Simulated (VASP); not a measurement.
# Se (R-3m) in VASP: notebook

Runs on Se. Level: PBE. Tasks: relaxation of shape and atoms at fixed volume, single point.

Program: VASP 6.6.1. These are calculated values, not measurements. Logs are shortened: lines on timing, memory, paths and dates and some standing lists are left out, and cuts for length are marked.

### 1 The cell of the first run

The typed cell holds 2 atoms: a = 3.717 Å, b = 3.717 Å, c = 3.717 Å, α = 59.96°, β = 59.96°, γ = 59.96°.

This isn't the form of Se at room conditions, which is trigonal, of chains.

### 2 Relaxation of shape and atoms at fixed volume, PBE

The input, INCAR:

```
SYSTEM = Se
PREC = Accurate
ENCUT = 600
EDIFF = 1E-6
ISMEAR = -1
SIGMA = 0.08
LREAL = .False.
LASPH = .True.
NELM = 80
ALGO = Normal
ISIF = 4
LWAVE = .False.
LCHARG = .False.
GGA = PE
IBRION = 2
NSW = 50
EDIFFG = -0.005
```

The input, KPOINTS:

```
Automatic mesh
0
Gamma
  13 13 13
  0 0 0
```

The input, POSCAR:

```
Se
1.0
    1.8574748453     -1.0724136020      3.0360720771
    0.0000000000      2.1448272039      3.0360720771
   -1.8574748453     -1.0724136020      3.0360720771
Se
2
Direct
    0.2499989885      0.2499989885      0.2499989885
   -0.2499989885     -0.2499989885     -0.2499989885
```

Potentials or basis: VASP PAW PBE potentials, release 64 (Se).

Run with:

```
cat potpaw_PBE.64/Se/POTCAR > POTCAR
mpirun -np 1 vasp_std > vasp.out
```

OUTCAR:

```text
SYSTEM = Se
   PREC = Accurate
   ENCUT = 600
   EDIFF = 1E-6
   ISMEAR = -1
   LREAL = .False.
   LASPH = .True.
   NELM = 80
   ISIF = 4
   GGA = PE
   IBRION = 2
   NSW = 50
   EDIFFG = -0.005

 ion  position               nearest neighbor table
   1  0.250  0.250  0.250-   2 2.63   2 2.63   2 2.63   2 2.63   2 2.63   2 2.63
   2  0.750  0.750  0.750-   1 2.63   1 2.63   1 2.63   1 2.63   1 2.63   1 2.63

  LATTYP: Found a trigonal (rhomboedric) cell.
 ALAT       =     3.7172593926
 COS(alpha) =     0.5006211523

  Lattice vectors:

 A1 = (   1.8574748453,  -1.0724136020,   3.0360720771)
 A2 = (   0.0000000000,   2.1448272039,   3.0360720771)
 A3 = (  -1.8574748453,  -1.0724136020,   3.0360720771)

Analysis of symmetry for initial positions (statically):
=====================================================================
 Subroutine PRICEL returns following result:

  LATTYP: Found a trigonal (rhomboedric) cell.
 ALAT       =     2.6276722031
 COS(alpha) =     0.0006134414

  Lattice vectors:

 A1 = (  -1.8574748453,  -1.0724136020,  -1.5180176126)
 A2 = (   0.0000000000,   2.1448272039,  -1.5180176126)
 A3 = (   1.8574748453,  -1.0724136019,  -1.5180544645)

   2 primitive cells build up your supercell.

 Routine SETGRP: Setting up the symmetry group for a
 trigonal (rhombohedral) supercell.

 Subroutine GETGRP returns: Found 12 space group operations
 (whereof 12 operations were pure point group operations)
 out of a pool of 12 trial point group operations.

The static configuration has the point symmetry D_3d.

Analysis of symmetry for dynamics (positions and initial velocities):
=====================================================================
 Subroutine PRICEL returns following result:

  LATTYP: Found a trigonal (rhomboedric) cell.
 ALAT       =     2.6276722031
 COS(alpha) =     0.0006134414

  Lattice vectors:

 A1 = (  -1.8574748453,  -1.0724136020,  -1.5180176126)
 A2 = (   0.0000000000,   2.1448272039,  -1.5180176126)
 A3 = (   1.8574748453,  -1.0724136019,  -1.5180544645)

   2 primitive cells build up your supercell.

 Routine SETGRP: Setting up the symmetry group for a
 trigonal (rhombohedral) supercell.

 Subroutine GETGRP returns: Found 12 space group operations
 (whereof 12 operations were pure point group operations)
 out of a pool of 12 trial point group operations.

The dynamic configuration has the point symmetry D_3d.

 Subroutine INISYM returns: Found 12 space group operations
 (whereof 12 operations are pure point group operations),
 and found     2 'primitive' translations

----------------------------------------------------------------------------------------

                                     Primitive cell

  volume of cell :      18.1433

  direct lattice vectors                    reciprocal lattice vectors
    -1.857474845 -1.072413602 -1.518017613    -0.269184828 -0.155411417 -0.219582851
     0.000000000  2.144827204 -1.518017613    -0.000002178  0.310826608 -0.219582851
     1.857474845 -1.072413602 -1.518054464     0.269180471 -0.155411417 -0.219582851

  length of vectors
     2.627672203  2.627672203  2.627693493     0.380565118  0.380565118  0.380562036

  position of ions in fractional coordinates (direct lattice)
     0.500000000  0.500000000  0.500000000

  ion indices of the primitive-cell ions
   primitive index   ion index
                 1           1

----------------------------------------------------------------------------------------

 KPOINTS: Automatic mesh

Automatic generation of k-mesh.
 Grid dimensions read from file:
 generate k-points for:   13   13   13

 Generating k-lattice:

  Cartesian coordinates                     Fractional coordinates (reciprocal lattice)
     0.020706358 -0.011954821  0.008445460     0.076923077  0.000000000 -0.000000000
     0.000000000  0.023909642  0.008445460    -0.000000000  0.076923077 -0.000000000
    -0.020706358 -0.011954821  0.008445460    -0.000000000  0.000000000  0.076923077

  Length of vectors
     0.025357381  0.025357381  0.025357381

  Shift w.r.t. Gamma in fractional coordinates (k-lattice)
     0.000000000  0.000000000  0.000000000

 Subroutine IBZKPT returns following result:
 ===========================================

 Found    231 irreducible k-points:

 Following reciprocal coordinates:
            Coordinates               Weight
  0.000000  0.000000  0.000000      1.000000
  0.076923  0.000000 -0.000000      6.000000
  0.153846  0.000000 -0.000000      6.000000
  0.230769  0.000000 -0.000000      6.000000
  0.307692  0.000000 -0.000000      6.000000
  0.384615  0.000000 -0.000000      6.000000
[... 16 lines left out ...]
  0.384615  0.153846  0.000000     12.000000
  0.461538  0.153846 -0.000000     12.000000
 [... further k-points ...]
   k-points           NKPTS =    231   k-points in BZ     NKDIM =    231   number of bands    NBANDS=     10
   number of dos      NEDOS =    301   number of ions     NIONS =      2
   total plane-waves  NPLWV =  27000
   dimension x,y,z NGX =    30 NGY =   30 NGZ =   30
   dimension x,y,z NGXF=    60 NGYF=   60 NGZF=   60
   ions per type =               2
   NGX,Y,Z   is equivalent  to a cutoff of  13.42, 13.42, 13.42 a.u.
   NGXF,Y,Z  is equivalent  to a cutoff of  26.83, 26.83, 26.83 a.u.
 SYSTEM =  Se
   PREC   = accura    normal or accurate (medium, high low for compatibility)
   ISTART =      0    job   : 0-new  1-cont  2-samecut
   ICHARG =      2    charge: 1-file 2-atom 10-const
   ISPIN  =      1    spin polarized calculation?
   LNONCOLLINEAR =      F non collinear calculations
   LSORBIT =      F    spin-orbit coupling
   LASPH  =      T    aspherical Exc in radial PAW
   ENCUT  =  600.0 eV  44.10 Ry    6.64 a.u.   7.42  7.42  7.42*2*pi/ulx,y,z
   NELM   =     80;   NELMIN=  2; NELMDL= -5     # of ELM steps
   EDIFF  = 0.1E-05   stopping-criterion for ELM
   LREAL  =      F    real-space projection
   EDIFFG = -.5E-02   stopping-criterion for IOM
   NSW    =     50    number of steps for IOM
   IBRION =      2    ionic relax: 0-MD 1-quasi-New 2-CG
   NFREE  =      1    steps in history (QN), initial steepest desc. (CG)
   ISIF   =      4    stress and relaxation
   ISYM   =      2    0-nonsym 1-usesym 2-fastsym
   POTIM  = 0.5000    time-step for ionic-motion
   TEBEG  =    0.0;   TEEND  =   0.0 temperature during run
   PSTRESS=    0.0 pullay stress
   NELECT =      12.0000    total number of electrons
   NUPDOWN=      -1.0000    fix difference up-down
   EMIN   =  10.00;   EMAX   =-10.00  energy-range for DOS
   EFERMI =   0.00;   METHOD = LEGACY
   ISMEAR =    -1;   SIGMA  =   0.08  broadening in eV -4-tet -1-fermi 0-gaus
   EFERMI_NEDOS =   21; number of points for ismear=-14 and -15
   IALGO  =     38    algorithm
   IMIX   =      4    mixing-type and parameters
     AMIX     =   0.40;   BMIX     =  1.00
     AMIX_MAG =   1.60;   BMIX_MAG =  1.00
  volume/ion in A,a.u.               =      18.14       122.44
  Fermi-wavevector in a.u.,A,eV,Ry     =   1.132102  2.139363 17.437987  1.281656
  Thomas-Fermi vector in A             =   2.268803
   LORBIT       =      0    0 simple, 1 ext, 2 COOP (PROOUT), +10 PAW based schemes
   GGA     = PE    functional components
   LHFCALC =     F    Hartree Fock is set to
   AEXX    =    0.0000 exact exchange contribution
   IVDW    =     0    specifies the selected vdW correction
   LEPSILON=     F    determine dielectric tensor
   LRPA    =     F    only Hartree local field effects (RPA)
 conjugate gradient relaxation of ions
 non-spin polarized calculation
  energy-cutoff  :      600.00
  volume of cell :       36.29
 maximum number of plane-waves:      1243
 NGX is ok and might be reduce to    30

 number of electron      12.0000000 magnetization

 Free energy of the ion-electron system (eV)
  ---------------------------------------------------
  ext. energy  EPLUGINS =         0.00000000
  ---------------------------------------------------
  free energy    TOTEN  =        -6.06794777 eV

  energy without entropy =       -6.05447194  energy(sigma->0) =       -6.06120986

 E-fermi :   7.6536     XC(G=0): -10.9283

 val. band max:        7.6336770977   @ k =   0.3077   0.3077   0.2308
 cond. band min:       7.7723203367   @ k =   0.2308   0.0000  -0.0000
 fundamental gap:      0.1386432390
 Fermi energy:         7.6535764681

 k-point     1 :       0.0000    0.0000    0.0000
  band No.  band energies     occupation
      1     -10.6449      2.00000
      2      -1.3489      2.00000
      3       3.3453      2.00000
      4       3.3581      2.00000
      5       3.3581      2.00000
      6       9.3707      0.00000
      7       9.3707      0.00000
      8       9.3766      0.00000
      9      12.5496      0.00000
     10      12.5638      0.00000

 k-point     2 :       0.0769    0.0000   -0.0000
  band No.  band energies     occupation
      1     -10.5627      2.00000
      2      -1.6608      2.00000
      3       3.3612      2.00000
      4       3.3724      2.00000
      5       3.5185      2.00000
      6       9.0128      0.00000
      7       9.0171      0.00000
      8       9.1255      0.00000
      9      12.5357      0.00000
     10      12.7223      0.00000

 k-point     3 :       0.1538    0.0000   -0.0000
  band No.  band energies     occupation
      1     -10.3170      2.00000
      2      -2.4533      2.00000
      3       3.4123      2.00000
      4       3.4228      2.00000
      5       3.8768      2.00000
      6       8.2011      0.00213
      7       8.2037      0.00206
      8       8.5190      0.00004
      9      12.6302      0.00000
     10      13.2321      0.00000

 k-point     4 :       0.2308    0.0000   -0.0000
  band No.  band energies     occupation
      1      -9.9104      2.00000
      2      -3.4931      2.00000
      3       3.5191      2.00000
      4       3.5286      2.00000
      5       4.2554      2.00000
      6       7.2733      1.98291
      7       7.2741      1.98274
      8       7.7723      0.36956
      9      13.0639      0.00000
     10      14.0426      0.00000

 k-point     5 :       0.3077    0.0000   -0.0000
  band No.  band energies     occupation
      1      -9.3475      2.00000
      2      -4.6227      2.00000
      3       3.7053      2.00000
      4       3.7136      2.00000
      5       4.5991      2.00000
      6       6.3845      2.00000
      7       6.3854      2.00000
      8       7.0292      1.99919
      9      13.8908      0.00000
     10      15.1458      0.00000

 k-point     6 :       0.3846    0.0000   -0.0000
  band No.  band energies     occupation
      1      -8.6358      2.00000
      2      -5.7494      2.00000
      3       3.9928      2.00000
      4       3.9996      2.00000
      5       4.9379      2.00000
      6       5.5959      2.00000
      7       5.5983      2.00000
      8       6.3591      2.00000
      9      15.0603      0.00000
     10      16.5105      0.00000
[... 183 lines left out ...]
 k-point    21 :       0.2308    0.1538   -0.0000
  band No.  band energies     occupation
      1      -9.9209      2.00000
      2      -3.1061      2.00000
      3       2.4802      2.00000
      4       2.5485      2.00000
      5       4.6717      2.00000
      6       6.2728      2.00000
      7       9.5429      0.00000
      8       9.6293      0.00000
      9      11.0946      0.00000
     10      14.9968      0.00000

 k-point    22 :       0.3077    0.1538   -0.0000
  band No.  band energies     occupation
      1      -9.4746      2.00000
      2      -3.9628      2.00000
      3       2.3934      2.00000
      4       2.5877      2.00000
      5       3.6727      2.00000
      6       6.9759      1.99958
      7       8.8964      0.00000
      8       9.1566      0.00000
      9      11.3735      0.00000
     10      15.9409      0.00000

 k-point    23 :       0.3846    0.1538    0.0000
  band No.  band energies     occupation
      1      -8.8815      2.00000
      2      -4.9539      2.00000
      3       2.4476      2.00000
      4       2.7638      2.00000
      5       2.8339      2.00000
      6       7.5788      1.43623
      7       8.1163      0.00614
      8       8.5441      0.00003
      9      12.1105      0.00000
     10      17.0804      0.00000

 k-point    24 :       0.4615    0.1538   -0.0000
  band No.  band energies     occupation
      1      -8.1540      2.00000
      2      -5.9744      2.00000
      3       2.1701      2.00000
      4       2.6527      2.00000
      5       3.0551      2.00000
      6       7.3476      1.95730
      7       7.9243      0.06559
      8       8.1285      0.00527
      9      13.2397      0.00000
     10      18.1734      0.00000

 [... further k-points ...]

------------------------ aborting loop because EDIFF is reached ----------------------------------------

  FORCE on cell =-STRESS in cart. coord.  units (eV):
  Direction    XX          YY          ZZ          XY          YZ          ZX
  --------------------------------------------------------------------------------------
  -------------------------------------------------------------------------------------
  Total        5.9017305      5.9017305      5.9055624     -0.0000000     -0.0000000      0.0000000
  in kB      260.5801762    260.5801762    260.7493646     -0.0000000     -0.0000000      0.0000000
  external PRESSURE =     260.6365723 kB  Pullay stress =       0.0000000 kB

 VOLUME and BASIS-vectors are now :
 -----------------------------------------------------------------------------
  energy-cutoff  :      600.00
  volume of cell :       36.29
      direct lattice vectors                 reciprocal lattice vectors
     1.857474845 -1.072413602  3.036072077     0.269182649 -0.155412675  0.109790982
     0.000000000  2.144827204  3.036072077     0.000000000  0.310825350  0.109790982
    -1.857474845 -1.072413602  3.036072077    -0.269182649 -0.155412675  0.109790982

 POSITION                                       TOTAL-FORCE (eV/Angst)
 -----------------------------------------------------------------------------------
      0.00000     -0.00000      2.27704         0.000000      0.000000      0.000000
      0.00000     -0.00000      6.83117         0.000000      0.000000     -0.000000
 -----------------------------------------------------------------------------------
    total drift:                               -0.000000     -0.000000      0.000000

  FREE ENERGIE OF THE ION-ELECTRON SYSTEM (eV)
  ---------------------------------------------------
  free  energy   TOTEN  =        -6.0679477710 eV

  energy  without entropy=       -6.0544719445  energy(sigma->0) =       -6.06120986

 reached required accuracy - stopping structural energy minimisation
```

Wall time 47 s (1 thread of AMD EPYC 9R45 (Zen 5), shared host); peak memory 0.2 GiB.

What came out:

| Item | Value |
| --- | --- |
| Free energy | -6.0679 eV |
| Pressure after relaxing | 26.1 GPa |
| Band gap on the k mesh | zero (bands 6 and 7 overlap by 4.75 eV) |

Final structure:
```
CELL_PARAMETERS angstrom
1.85747 -1.07241 3.03607
0.00000 2.14483 3.03607
-1.85747 -1.07241 3.03607
ATOMIC_POSITIONS crystal
Se 0.25000 0.25000 0.25000
Se 0.75000 0.75000 0.75000
```

### 3 Relaxation of shape and atoms at fixed volume, PBE

This run uses another cell than the first one, of 20.41 Å³/atom.

The input, INCAR:

```
ALGO = Normal
EDIFF = 1E-6
EDIFFG = -0.005
ENCUT = 600
GGA = PE
IBRION = 2
ISIF = 4
ISMEAR = -1
LASPH = T
LCHARG = F
LREAL = F
LWAVE = F
NELM = 80
NSW = 50
PREC = Accurate
SIGMA = 0.08
```

The input, KPOINTS:

```
k-points
0
Gamma
  13 13 13
```

The input, POSCAR:

```
Se
1.0
    1.9318516887     -1.1153550925      3.1576422066
    0.0000000000      2.2307101850      3.1576422066
   -1.9318516887     -1.1153550925      3.1576422066
Se
2
Direct
    0.2499989885      0.2499989885      0.2499989885
   -0.2499989885     -0.2499989885     -0.2499989885
```

Potentials or basis: VASP PAW PBE potentials, release 64 (Se).

Run with:

```
cat potpaw_PBE.64/Se/POTCAR > POTCAR
mpirun -np 1 vasp_std > vasp.out
```

It took 45 s on 1 thread of AMD EPYC 9R45 (Zen 5), shared host; peak memory 0.22 GiB.

Results (log left out):

* Free energy: -6.5479 eV
* Pressure after relaxing: 9.4 GPa
* Band gap on the k mesh: zero (bands 6 and 7 overlap by 4.85 eV)

Final structure:
```yaml
crystal:
  lattice:
    - [1.93185, -1.11536, 3.15764]
    - [0.00000, 2.23071, 3.15764]
    - [-1.93185, -1.11536, 3.15764]
  atoms:
    - { symbol: Se, position: [0.25000, 0.25000, 0.25000] }
    - { symbol: Se, position: [0.75000, 0.75000, 0.75000] }
```

Levels at points of the mesh, in eV from the Fermi level:
```
           k point  band 2  band 3  band 4  band 5  band 6  band 7  band 8  band 9  band 10
(0.00, 0.00, 0.00)   -9.50   -3.76   -3.75   -3.75    1.54    1.54    1.54    5.44     5.45
```

### 4 Single point, PBE (9.07 Å³/atom)

This run uses another cell than the first one, of 9.07 Å³/atom.

The input, INCAR:

```
ALGO = Normal
EDIFF = 1E-6
ENCUT = 500
GGA = PE
GGA_COMPAT = False
ISIF = 2
ISMEAR = -1
LASPH = True
LCHARG = False
LREAL = False
LWAVE = False
NBANDS = 13
NELM = 120
PREC = Accurate
SIGMA = 0.08
```

KPOINTS is that of step 3.

The input, POSCAR:

```
Se
1.0
    1.4742787617     -0.8511752400      2.4097320045
    0.0000000000      1.7023504799      2.4097320045
   -1.4742787617     -0.8511752400      2.4097320045
Se
2
Direct
    0.2500000000      0.2500000000      0.2500000000
   -0.2500000000     -0.2500000000     -0.2500000000
```

Run with:

```
cat potpaw_PBE.64/Se/POTCAR > POTCAR
mpirun -np 1 vasp_std > vasp.out
```

It took 50 s on 1 thread of Intel Xeon 8481C, shared host; peak memory 0.17 GiB.

Results (log left out):

```
Free energy            : 9.5435 eV
Pressure               : 408.3 GPa
Band gap on the k mesh : zero (bands 6 and 7 overlap by 3.33 eV)
```

Stress tensor (GPa, compression positive):
```
408.14   0.00   0.00
  0.00 408.14   0.00
  0.00   0.00 408.53
```

Levels at points of the mesh, in eV from the Fermi level:
```tsv
k point	band 2	band 3	band 4	band 5	band 6	band 7	band 8	band 9	band 10	band 11
(0.00, 0.00, 0.00)	-7.52	-7.49	-7.49	-1.78	1.44	1.46	1.46	3.74	3.74	3.75
```

Caveat: the cell stands under pressure.

### 5 Single point, PBE

This run uses another cell than the first one, of 22.68 Å³/atom.

The input, INCAR:

```
PREC = Accurate ; ENCUT = 500
EDIFF = 1E-6 ; ISMEAR = -1
SIGMA = 0.08 ; LREAL = F
LASPH = T ; NELM = 120
ALGO = Normal ; ISIF = 2
LWAVE = F ; LCHARG = T
GGA = PE ; LELF = T
LVHAR = T ; NBANDS = 13
GGA_COMPAT = F
```

The input, KPOINTS:

```
regular mesh
0
Gamma
  13 13 13
```

The input, POSCAR:

```
Se
1.0
    2.0009041213     -1.1552225331      3.2705095022
    0.0000000000      2.3104450661      3.2705095022
   -2.0009041213     -1.1552225331      3.2705095022
Se
2
Direct
    0.2499989885      0.2499989885      0.2499989885
   -0.2499989885     -0.2499989885     -0.2499989885
```

Run with:

```
cat potpaw_PBE.64/Se/POTCAR > POTCAR
mpirun -np 1 vasp_std > vasp.out
```

It took 2.2 min on 1 thread of Intel Xeon 8481C, shared host; peak memory 0.25 GiB.

It converged, with:

```
Free energy            : -6.6692 eV
Pressure               : 0.0 GPa
Band gap on the k mesh : zero (bands 6 and 7 overlap by 4.65 eV)
```

Levels at points of the mesh, in eV from the Fermi level:
| k point | band 4 | band 5 | band 6 | band 7 | band 8 | band 9 |
| --- | --- | --- | --- | --- | --- | --- |
| (0.00, 0.00, 0.00) | -3.30 | -3.30 | 1.39 | 1.39 | 1.39 | 5.87 |

### 6 The runs side by side

| task | cell | cutoff (eV) | gap on the mesh (eV) | pressure (GPa) |
| --- | --- | --- | --- | --- |
| relaxation of shape and atoms at fixed volume | relaxed from a = 3.717 Å, angles 60.0°, 2 atoms | 600 | none | 26.1 |
| relaxation of shape and atoms at fixed volume | relaxed from a = 3.866 Å, angles 60.0°, 2 atoms | 600 | none | 9.4 |
| single point | a = 2.950 Å, angles 60.0°, 2 atoms | 500 | none | 408.3 |
| single point | a = 4.004 Å, angles 60.0°, 2 atoms | 500 | none | 0.0 |

Alike in all rows: level PBE; potentials or basis VASP PAW PBE potentials, release 64 (Se); no spin polarisation; k mesh 13 × 13 × 13; smearing fermi-dirac 0.08 eV.

Caveats: the cell stands under pressure (at least some runs).

Total energies depend on the potentials used, so only differences within one code and one set of settings carry meaning.

The gap in the log of VASP goes by the Fermi energy; the results here count the filled bands.